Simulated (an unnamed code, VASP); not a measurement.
Two plane-wave programs on NbH8

```
Nb H
1.0
    -3.51572    3.51572    1.41835
     3.51572   -3.51572    1.41835
     3.51572    3.51572   -1.41835
Nb H
1 8
Direct
  0.00000 0.00000 0.00000
  0.36000 0.36000 0.72000
  0.36000 0.64000 0.00000
  0.64000 0.64000 0.28000
  0.64000 0.36000 0.00000
  0.00000 0.26299 0.26299
  0.26299 0.00000 0.26299
  0.00000 0.73701 0.73701
  0.73701 0.00000 0.73701
```

Change from the starting cell: species swapped into the TiPt8 type (I4/mmm, No. 139).

Alike in both runs: task single point; functional PBE; k mesh 6 × 6 × 6; occupations gaussian, width 0.1 eV; collinear spin.

|  | VASP | unnamed code |
| --- | --- | --- |
| version | VASP 6.6.1 | unnamed code |
| potentials or method | VASP PAW PBE potentials, release 64 (Nb_sv, H) | scalar-relativistic, plane waves, PAW |
| plane-wave cutoff (eV) | 520 | 420 |
| valence electrons in the cell | 21 | 21 |

The unnamed code gave:

* gap on the k mesh at the Fermi level (eV): none
* pressure (GPa): 0.2
* traceless stress, the component that is largest in VASP (GPa): 0.16
* rms of the force components (eV/Å): 0.006
* net moment per atom (μB): 0.00

What did VASP give for the same quantities?

gap on the k mesh at the Fermi level (eV): none; pressure (GPa): -0.1; traceless stress, the component that is largest in VASP (GPa): 0.13; rms of the force components (eV/Å): 0.008; net moment per atom (μB): 0.00.

Atom by atom the forces differ by 0.003 eV/Å (rms over components). A gap of «none» marks a metal or a gap that the smearing closes. The functional is the same, so the differences come from potentials, cutoffs and numerics. The unnamed code's warnings: seeded moment not kept.

The k mesh is coarse, so the values compare programs but aren't converged.

Cost of the runs:

|  | VASP | unnamed code |
| --- | --- | --- |
| wall time | not given | 17 s |
| run on | 1 core | 1 thread |
| processor | virtual AMD Turin | Arm Neoverse N1 |
| launch command | `mpirun -np 1 vasp_std > vasp.out` | `dft run input.yaml --threads 1 --pin off --max-ram 2560MiB --backend cpu --events-out ev --progress --plain --runs-dir out` |

Each time is that of a single run on a host shared with other jobs, which can slow it. A run may also have computed things that aren't shown. The unnamed code was a development build.
